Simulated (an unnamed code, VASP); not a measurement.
**One calculation of CoSi2, two programs**

INCAR

```
SYSTEM = CoSi2
ALGO     = Normal         ! electronic algorithm
EDIFF    = 1E-6           ! SCF threshold, eV
ENCUT    = 520            ! plane-wave cutoff, eV
GGA      = PE             ! functional
ISIF     = 2              ! what is computed and relaxed
ISMEAR   = 0              ! smearing method
LASPH    = .TRUE.         ! aspherical terms in the spheres
LCHARG   = .FALSE.        ! write CHGCAR
LREAL    = .FALSE.        ! projectors in reciprocal space
LWAVE    = .FALSE.        ! write WAVECAR
NBANDS   = 16             ! bands
NELM     = 80             ! most SCF steps
PREC     = Accurate       ! precision mode
SIGMA    = 0.15           ! smearing width, eV
```

The input KPOINTS:

```
k-points
0
G
  16 16 16
  0 0 0
```

POSCAR

```
CoSi2
1.0
    0.0000000000      2.7603372295      2.6799390578
    2.6799390578      0.0000000000      2.6799390578
    2.6799390578      2.7603372295      0.0000000000
Co Si
1 2
Direct
    0.0000000000      0.0000000000      0.0000000000
    0.2500000000      0.2500000000      0.2500000000
    0.7500000000      0.7500000000      0.7500000000
```

Input for the unnamed code:

```yaml
crystal:
  lattice:
    - [0.0, 2.7603372295, 2.6799390578]
    - [2.6799390578, 0.0, 2.6799390578]
    - [2.6799390578, 2.7603372295, 0.0]
  atoms:
    - { symbol: Co, position: [0.0, 0.0, 0.0] }
    - { symbol: Si, position: [0.25, 0.25, 0.25] }
    - { symbol: Si, position: [0.75, 0.75, 0.75] }
basis:
  ecutwfc: 420
kpoints:
  mp_grid: { grid: [16, 16, 16] }
hamiltonian:
  xc: pbe
scf:
  occupations: { method: gaussian, width: 0.15 }
output:
  forces: true
  stress: true
  eigenvalues: true
```

Change from the starting cell: strain +0.0300 x Voigt [0, 1, 0, 0, 0, 0], atoms carried along.

Alike in both runs: task single point; functional PBE; k mesh 16 × 16 × 16; occupations gaussian, width 0.15 eV; no spin polarisation.

```csv
,VASP,unnamed code
version,VASP 6.6.1,unnamed code
potentials or method,"VASP PAW PBE potentials, release 64 (Co, Si)","scalar-relativistic, plane waves, PAW"
plane-wave cutoff (eV),520,420
valence electrons in the cell,17,25
```

|  | VASP | unnamed code | unnamed code less VASP |
| --- | --- | --- | --- |
| gap on the k mesh at the Fermi level (eV) | none | none | - |
| pressure (GPa) | -5.1 | -4.9 | +0.21 |
| traceless stress, the component that is largest in VASP (GPa) | -1.48 | -1.48 | -0.006 |

A gap of «none» marks a metal or a gap that the smearing closes. With one functional, cell and mesh, what is left measures potentials, basis and numerics. VASP's potentials hold 17 valence electrons a cell and the unnamed code's 25, so a difference there can come from the potentials and not from the codes.

How long it took:

|  | unnamed code | VASP |
| --- | --- | --- |
| wall time | 8.7 s | not given |
| run on | 1 thread | 1 core |
| processor | AMD EPYC 7R43 (Zen 3) | Intel Xeon 6975P-C (Granite Rapids) |
| launch command | `dft run input.yaml --threads 1 --pin off --max-ram 2560MiB --backend cpu --events-out ev --progress --plain --runs-dir out` | `mpirun -np 1 vasp_std > vasp.out` |

Each time is that of a single run on a shared host, so it is rough. A time includes anything else that the run computed. The unnamed code was a development build.
